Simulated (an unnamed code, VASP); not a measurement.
# One calculation of SnBi2O5, two programs

```
CELL_PARAMETERS angstrom
2.08473 -6.17614 0.00000
2.08473 6.17614 0.00000
0.00000 0.00000 10.82862
ATOMIC_POSITIONS crystal
Sn 0.17019 0.82981 0.25000
Sn 0.82981 0.17019 0.75000
Bi 0.86111 0.13889 0.43106
Bi 0.86111 0.13889 0.06894
Bi 0.13889 0.86111 0.93106
Bi 0.13889 0.86111 0.56894
O 0.27793 0.72207 0.41307
O 0.05765 0.94235 0.38754
O 0.27793 0.72207 0.08693
O 0.05765 0.94235 0.11246
O 0.71611 0.28389 0.25000
O 0.72207 0.27793 0.91307
O 0.94235 0.05765 0.88754
O 0.72207 0.27793 0.58693
O 0.94235 0.05765 0.61246
O 0.28389 0.71611 0.75000
```

Alike in both runs: functional PBE; k mesh 3 × 3 × 1; occupations gaussian, width 0.15 eV; no spin polarisation.

The unnamed code relaxed the structure, and its values are those at the end. VASP's run is a single point on that final structure, the one shown.

```csv
,VASP,unnamed code
version,VASP 6.6.1,unnamed code
potentials or method,"VASP PAW PBE potentials, release 64 (Sn_d, Bi_d, O)","scalar-relativistic, plane waves, PAW"
plane-wave cutoff (eV),520,420
valence electrons in the cell,148,148
```

|  | VASP | unnamed code | unnamed code less VASP |
| --- | --- | --- | --- |
| gap on the k mesh at the Fermi level (eV) | 1.92 | 1.93 | +0.010 |
| least direct gap on the mesh (eV) | 2.04 | 2.04 | +0.009 |
| pressure (GPa) | 0.2 | -0.1 | -0.23 |
| rms of the force components (eV/Å) | 0.020 | 0.007 | -0.0127 |

The functional is the same, so the differences come from potentials, cutoffs and numerics.

The k mesh is coarse, so the values compare programs but aren't converged. Spin-orbit coupling is off throughout.

Run times:

- unnamed code: 59 s of wall time on 1 thread of an Intel Xeon 6975P-C (Granite Rapids), started by `dft run input.yaml --threads 1 --pin off --max-ram 2560MiB --backend cpu --events-out ev --progress --plain --runs-dir out`.

Each time is that of a single run on a shared host, so it is rough. The unnamed code's time covers its whole relaxation, of 14 steps. The unnamed code was a development build.
